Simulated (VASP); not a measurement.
# Si (Cmce) in VASP: notebook

The runs below take Si through single point, with PBE.

Program: VASP 6.6.1. These are calculated values, not measurements. Logs are shortened: lines on timing, memory, paths and dates and some standing lists are left out, and cuts for length are marked.

### 1 The cell of the first run

The structure is orthorhombic, space group Cmce (No. 64). Conventional cell: a = 7.920 Å, b = 4.759 Å, c = 4.736 Å, α = 90.00°, β = 90.00°, γ = 90.00°. Within 3.2 Å of Si (site symmetry m) lie 13 Si at 2.35 to 3.12 Å. Si (site symmetry 2) has 12 Si at 2.42 to 3.12 Å within 3.2 Å.

### 2 Single point, PBE

Contents of INCAR:

```
PREC     = Accurate       # precision mode
ENCUT    = 520            # plane-wave cutoff, eV
EDIFF    = 1E-7           # SCF threshold, eV
ISMEAR   = -1             # smearing method
SIGMA    = 0.05           # smearing width, eV
LREAL    = False          # projectors in reciprocal space
LASPH    = True           # aspherical terms in the spheres
NELM     = 60             # most SCF steps
ALGO     = Normal         # electronic algorithm
ISIF     = 2              # what is computed and relaxed
LWAVE    = False          # write WAVECAR
LCHARG   = True           # write CHGCAR
GGA      = PE             # functional
LVHAR    = True         
NBANDS   = 26             # bands
KPAR     = 2
```

Contents of KPOINTS:

```
Automatic mesh
0
Gamma
  12 12 10
```

Contents of POSCAR:

```
Si
1.0
    3.9600000000     -2.3793000000      0.0000000000
    3.9600000000      2.3793000000      0.0000000000
    0.0000000000      0.0000000000      4.7361000000
Si
8
Direct
    0.8245616591      0.1754383409      0.3249456286
    0.6754383409      0.3245616591      0.8249456286
    0.1754383409      0.8245616591      0.6750543714
    0.3245616591      0.6754383409      0.1750543714
    0.2182909072      0.2182909072      0.0000000000
    0.2817090928      0.2817090928      0.5000000000
    0.7817090928      0.7817090928      0.0000000000
    0.7182909072      0.7182909072      0.5000000000
```

Potentials or basis: VASP PAW PBE potentials, release 64 (Si).

Run with:

```
> cat potpaw_PBE.64/Si/POTCAR > POTCAR
> mpirun -np 2 vasp_std > vasp.out
```

OUTCAR:

```text
PREC = Accurate
   ENCUT = 520
   EDIFF = 1E-7
   ISMEAR = -1
   LREAL = False
   LASPH = True
   NELM = 60
   ISIF = 2
   GGA = PE

 ion  position               nearest neighbor table
   1  0.825  0.175  0.325-   3 2.35   5 2.46   7 2.46   8 2.46   6 2.46   2 2.47   2 2.47   4 2.48
                             4 2.48   6 2.52   8 2.52   5 3.12   7 3.12
   2  0.675  0.325  0.825-   4 2.35   6 2.46   8 2.46   5 2.46   7 2.46   1 2.47   1 2.47   3 2.48
                             3 2.48   7 2.52   5 2.52   8 3.12   6 3.12
   3  0.175  0.825  0.675-   1 2.35   5 2.46   7 2.46   8 2.46   6 2.46   4 2.47   4 2.47   2 2.48
                             2 2.48   6 2.52   8 2.52   7 3.12   5 3.12
   4  0.325  0.675  0.175-   2 2.35   6 2.46   8 2.46   5 2.46   7 2.46   3 2.47   3 2.47   1 2.48
                             1 2.48   7 2.52   5 2.52   6 3.12   8 3.12
   5  0.218  0.218  0.000-   6 2.42   6 2.42   7 2.43   7 2.43   1 2.46   3 2.46   4 2.46   2 2.46
                             2 2.52   4 2.52   3 3.12   1 3.12
   6  0.282  0.282  0.500-   5 2.42   5 2.42   8 2.43   8 2.43   2 2.46   4 2.46   1 2.46   3 2.46
                             3 2.52   1 2.52   2 3.12   4 3.12
   7  0.782  0.782  0.000-   8 2.42   8 2.42   5 2.43   5 2.43   1 2.46   3 2.46   4 2.46   2 2.46
                             2 2.52   4 2.52   3 3.12   1 3.12
   8  0.718  0.718  0.500-   7 2.42   7 2.42   6 2.43   6 2.43   2 2.46   4 2.46   1 2.46   3 2.46
                             3 2.52   1 2.52   2 3.12   4 3.12

  LATTYP: Found a base centered orthorhombic cell.
 ALAT       =     4.7586000000
 B/A-ratio  =     1.6643550624
 C/A-ratio  =     0.9952717186

  Lattice vectors:

 A1 = (  -3.9600000000,  -2.3793000000,   0.0000000000)
 A2 = (   3.9600000000,  -2.3793000000,   0.0000000000)
 A3 = (   0.0000000000,   0.0000000000,   4.7361000000)

Analysis of symmetry for initial positions (statically):
=====================================================================
 Subroutine PRICEL returns:
 Original cell was already a primitive cell.

 Routine SETGRP: Setting up the symmetry group for a
 base centered orthorhombic supercell.

 Subroutine GETGRP returns: Found  8 space group operations
 (whereof  4 operations were pure point group operations)
 out of a pool of  8 trial point group operations.

The static configuration has the point symmetry C_2h.
 The point group associated with its full space group is D_2h.

Analysis of symmetry for dynamics (positions and initial velocities):
=====================================================================
 Subroutine PRICEL returns:
 Original cell was already a primitive cell.

 Routine SETGRP: Setting up the symmetry group for a
 base centered orthorhombic supercell.

 Subroutine GETGRP returns: Found  8 space group operations
 (whereof  4 operations were pure point group operations)
 out of a pool of  8 trial point group operations.

The dynamic configuration has the point symmetry C_2h.
 The point group associated with its full space group is D_2h.

 Subroutine INISYM returns: Found  8 space group operations
 (whereof  4 operations are pure point group operations),
 and found     1 'primitive' translations

----------------------------------------------------------------------------------------

                                     Primitive cell

  volume of cell :      89.2473

  direct lattice vectors                    reciprocal lattice vectors
     3.960000000 -2.379300000  0.000000000     0.126262626 -0.210145841  0.000000000
     3.960000000  2.379300000  0.000000000     0.126262626  0.210145841  0.000000000
     0.000000000  0.000000000  4.736100000     0.000000000  0.000000000  0.211144190

  length of vectors
     4.619812603  4.619812603  4.736100000     0.245160203  0.245160203  0.211144190

  position of ions in fractional coordinates (direct lattice)
     0.824561659  0.175438341  0.324945629
     0.675438341  0.324561659  0.824945629
     0.175438341  0.824561659  0.675054371
     0.324561659  0.675438341  0.175054371
     0.218290907  0.218290907  0.000000000
     0.281709093  0.281709093  0.500000000
     0.781709093  0.781709093  0.000000000
     0.718290907  0.718290907  0.500000000

  ion indices of the primitive-cell ions
   primitive index   ion index
                 1           1
                 2           2
                 3           3
                 4           4
                 5           5
                 6           6
                 7           7
                 8           8

----------------------------------------------------------------------------------------

 KPOINTS: Automatic mesh

Automatic generation of k-mesh.
 Grid dimensions read from file:
 generate k-points for:   12   12   10

 Generating k-lattice:

  Cartesian coordinates                     Fractional coordinates (reciprocal lattice)
     0.010521886 -0.017512153  0.000000000     0.083333333  0.000000000  0.000000000
     0.010521886  0.017512153  0.000000000     0.000000000  0.083333333  0.000000000
     0.000000000  0.000000000  0.021114419     0.000000000  0.000000000  0.100000000

  Length of vectors
     0.020430017  0.020430017  0.021114419

  Shift w.r.t. Gamma in fractional coordinates (k-lattice)
     0.000000000  0.000000000  0.000000000

 Subroutine IBZKPT returns following result:
 ===========================================

 Found    258 irreducible k-points:

 Following reciprocal coordinates:
            Coordinates               Weight
  0.000000  0.000000  0.000000      1.000000
  0.083333  0.000000  0.000000      4.000000
  0.166667  0.000000  0.000000      4.000000
  0.250000  0.000000  0.000000      4.000000
  0.333333 -0.000000  0.000000      4.000000
  0.416667  0.000000  0.000000      4.000000
[... 16 lines left out ...]
  0.500000  0.166667  0.000000      4.000000
 -0.416667  0.166667  0.000000      4.000000
 [... further k-points ...]
   k-points           NKPTS =    258   k-points in BZ     NKDIM =    258   number of bands    NBANDS=     26
   number of dos      NEDOS =    301   number of ions     NIONS =      8
   total plane-waves  NPLWV =  46656
   dimension x,y,z NGX =    36 NGY =   36 NGZ =   36
   dimension x,y,z NGXF=    72 NGYF=   72 NGZF=   72
   ions per type =               8
   NGX,Y,Z   is equivalent  to a cutoff of  12.95, 12.95, 12.64 a.u.
   NGXF,Y,Z  is equivalent  to a cutoff of  25.91, 25.91, 25.27 a.u.
 SYSTEM =  unknown system
   PREC   = accura    normal or accurate (medium, high low for compatibility)
   ISTART =      0    job   : 0-new  1-cont  2-samecut
   ICHARG =      2    charge: 1-file 2-atom 10-const
   ISPIN  =      1    spin polarized calculation?
   LNONCOLLINEAR =      F non collinear calculations
   LSORBIT =      F    spin-orbit coupling
   LASPH  =      T    aspherical Exc in radial PAW
   ENCUT  =  520.0 eV  38.22 Ry    6.18 a.u.   8.59  8.59  8.81*2*pi/ulx,y,z
   NELM   =     60;   NELMIN=  2; NELMDL= -5     # of ELM steps
   EDIFF  = 0.1E-06   stopping-criterion for ELM
   LREAL  =      F    real-space projection
   EDIFFG = 0.1E-05   stopping-criterion for IOM
   NSW    =      0    number of steps for IOM
   IBRION =     -1    ionic relax: 0-MD 1-quasi-New 2-CG
   NFREE  =      0    steps in history (QN), initial steepest desc. (CG)
   ISIF   =      2    stress and relaxation
   ISYM   =      2    0-nonsym 1-usesym 2-fastsym
   POTIM  = 0.5000    time-step for ionic-motion
   TEBEG  =    0.0;   TEEND  =   0.0 temperature during run
   PSTRESS=    0.0 pullay stress
   NELECT =      32.0000    total number of electrons
   NUPDOWN=      -1.0000    fix difference up-down
   EMIN   =  10.00;   EMAX   =-10.00  energy-range for DOS
   EFERMI =   0.00;   METHOD = LEGACY
   ISMEAR =    -1;   SIGMA  =   0.05  broadening in eV -4-tet -1-fermi 0-gaus
   EFERMI_NEDOS =   21; number of points for ismear=-14 and -15
   IALGO  =     38    algorithm
   IMIX   =      4    mixing-type and parameters
     AMIX     =   0.40;   BMIX     =  1.00
     AMIX_MAG =   1.60;   BMIX_MAG =  1.00
  volume/ion in A,a.u.               =      11.16        75.28
  Fermi-wavevector in a.u.,A,eV,Ry     =   1.163036  2.197819 18.403951  1.352652
  Thomas-Fermi vector in A             =   2.299590
   LORBIT       =      0    0 simple, 1 ext, 2 COOP (PROOUT), +10 PAW based schemes
   GGA     = PE    functional components
   LHFCALC =     F    Hartree Fock is set to
   AEXX    =    0.0000 exact exchange contribution
   IVDW    =     0    specifies the selected vdW correction
   LEPSILON=     F    determine dielectric tensor
   LRPA    =     F    only Hartree local field effects (RPA)
 non-spin polarized calculation
  energy-cutoff  :      520.00
  volume of cell :       89.25
 maximum number of plane-waves:      2431
   NGX = 17   NGY = 17   NGZ = 17

 number of electron      32.0000000 magnetization

 Free energy of the ion-electron system (eV)
  ---------------------------------------------------
  ext. energy  EPLUGINS =         0.00000000
  ---------------------------------------------------
  free energy    TOTEN  =       -36.88706265 eV

  energy without entropy =      -36.86664535  energy(sigma->0) =      -36.87685400

 E-fermi :  13.8395     XC(G=0): -12.2607

 val. band max:       13.8381373303   @ k =   0.5000   0.4167   0.2000
 cond. band min:      13.8418973710   @ k =  -0.3333   0.3333   0.1000
 fundamental gap:      0.0037600407
 Fermi energy:        13.8395364861

 k-point     1 :       0.0000    0.0000    0.0000
  band No.  band energies     occupation
      1      -3.1302      2.00000
      2       3.0294      2.00000
      3       3.4214      2.00000
      4       4.8789      2.00000
      5       5.5097      2.00000
      6       5.5531      2.00000
[... 18 lines left out ...]
     25      21.9169      0.00000
     26      22.1119      0.00000

 k-point     2 :       0.0833    0.0000    0.0000
  band No.  band energies     occupation
      1      -3.0697      2.00000
      2       3.0873      2.00000
      3       3.4793      2.00000
      4       3.9795      2.00000
      5       4.8383      2.00000
      6       5.1930      2.00000
[... 18 lines left out ...]
     25      21.6219      0.00000
     26      22.3067      0.00000

 k-point     3 :       0.1667    0.0000    0.0000
  band No.  band energies     occupation
      1      -2.8882      2.00000
      2       2.7959      2.00000
      3       3.2648      2.00000
      4       3.6526      2.00000
      5       4.3422      2.00000
      6       4.6584      2.00000
[... 18 lines left out ...]
     25      21.9626      0.00000
     26      22.4180      0.00000

 k-point     4 :       0.2500    0.0000    0.0000
  band No.  band energies     occupation
      1      -2.5862      2.00000
      2       1.6949      2.00000
      3       3.5538      2.00000
      4       3.9410      2.00000
      5       3.9741      2.00000
      6       4.2183      2.00000
[... 18 lines left out ...]
     25      21.5314      0.00000
     26      21.7178      0.00000
[... 496 lines left out ...]
      1      -1.9501      2.00000
      2       0.8272      2.00000
      3       1.8696      2.00000
      4       4.1609      2.00000
      5       4.5547      2.00000
      6       6.0264      2.00000
[... 18 lines left out ...]
     25      19.3791      0.00000
     26      19.6720      0.00000

 k-point    23 :       0.5000    0.1667    0.0000
  band No.  band energies     occupation
      1      -1.4046      2.00000
      2      -0.0539      2.00000
      3       1.6592      2.00000
      4       4.6799      2.00000
      5       5.0753      2.00000
      6       5.9158      2.00000
[... 18 lines left out ...]
     25      19.7088      0.00000
     26      20.0299      0.00000

 k-point    24 :      -0.4167    0.1667    0.0000
  band No.  band energies     occupation
      1      -0.8209      2.00000
      2      -0.7431      2.00000
      3       1.5683      2.00000
      4       5.2462      2.00000
      5       5.2941      2.00000
      6       5.6281      2.00000
[... 18 lines left out ...]
     25      19.8442      0.00000
     26      20.3860      0.00000

 [... further k-points ...]

------------------------ aborting loop because EDIFF is reached ----------------------------------------

  FORCE on cell =-STRESS in cart. coord.  units (eV):
  Direction    XX          YY          ZZ          XY          YZ          ZX
  --------------------------------------------------------------------------------------
  -------------------------------------------------------------------------------------
  Total       24.7057845     25.1713238     24.6217648      0.0000000      0.0000000      0.0000000
  in kB      443.5207897    451.8781996    442.0124594      0.0000000      0.0000000      0.0000000
  external PRESSURE =     445.8038162 kB  Pullay stress =       0.0000000 kB

 VOLUME and BASIS-vectors are now :
 -----------------------------------------------------------------------------
  energy-cutoff  :      520.00
  volume of cell :       89.25
      direct lattice vectors                 reciprocal lattice vectors
     3.960000000 -2.379300000  0.000000000     0.126262626 -0.210145841  0.000000000
     3.960000000  2.379300000  0.000000000     0.126262626  0.210145841  0.000000000
     0.000000000  0.000000000  4.736100000     0.000000000  0.000000000  0.211144190

 POSITION                                       TOTAL-FORCE (eV/Angst)
 -----------------------------------------------------------------------------------
      3.96000     -1.54446      1.53897         0.000000     -0.001939      0.003802
      3.96000     -0.83484      3.90702         0.000000      0.001939      0.003802
      3.96000      1.54446      3.19713         0.000000      0.001939     -0.003802
      3.96000      0.83484      0.82908         0.000000     -0.001939     -0.003802
      1.72886      0.00000      0.00000        -0.001329      0.000000      0.000000
      2.23114      0.00000      2.36805         0.001329      0.000000      0.000000
      6.19114      0.00000      0.00000         0.001329      0.000000      0.000000
      5.68886      0.00000      2.36805        -0.001329      0.000000      0.000000
 -----------------------------------------------------------------------------------
    total drift:                               -0.000000      0.000000     -0.000000

  FREE ENERGIE OF THE ION-ELECTRON SYSTEM (eV)
  ---------------------------------------------------
  free  energy   TOTEN  =       -36.8870626520 eV

  energy  without entropy=      -36.8666453528  energy(sigma->0) =      -36.87685400
```

It took 4.8 min on 2 MPI ranks of Intel Xeon Platinum 8488C (Sapphire Rapids), shared host; peak memory 0.47 GiB.

What came out:

```yaml
Free_energy: -36.8871 eV
Pressure: 44.6 GPa
Largest_force: 0.004 eV/Å
Band_gap_on_the_k_mesh: zero (bands 16 and 17 overlap by 4.09 eV)
```

Forces in eV/Å, atoms in the order of the input:
```
Si   0.000 -0.002  0.004
Si   0.000  0.002  0.004
Si   0.000  0.002 -0.004
Si   0.000 -0.002 -0.004
Si  -0.001  0.000  0.000
Si   0.001  0.000  0.000
Si   0.001  0.000  0.000
Si  -0.001  0.000  0.000
```

Stress tensor (GPa, compression positive):
```
44.35  0.00  0.00
 0.00 45.19  0.00
 0.00  0.00 44.20
```

Levels at points of the mesh, in eV from the Fermi level:
```tsv
k point	band 13	band 14	band 15	band 16	band 17	band 18	band 19	band 20
(0.00, 0.00, 0.00)	-2.95	-2.93	-2.56	-2.21	-1.77	-1.09	-0.75	-0.61
(0.50, 0.00, 0.00)	-2.53	-2.53	-1.53	-1.53	1.49	1.49	3.20	3.20
(0.50, 0.50, 0.00)	-2.51	-2.05	-1.39	-1.36	2.18	2.78	3.17	3.26
(0.00, 0.00, 0.50)	-6.05	-6.05	-2.97	-2.97	4.30	4.30	4.67	4.67
(0.50, 0.00, 0.50)	-1.18	-1.18	0.04	0.04	0.10	0.10	0.75	0.75
(0.50, 0.50, 0.50)	-0.82	-0.82	-0.42	-0.42	0.08	0.08	0.39	0.39
```

Caveat: the cell stands under pressure.

(Continued in part 2 of 2.)
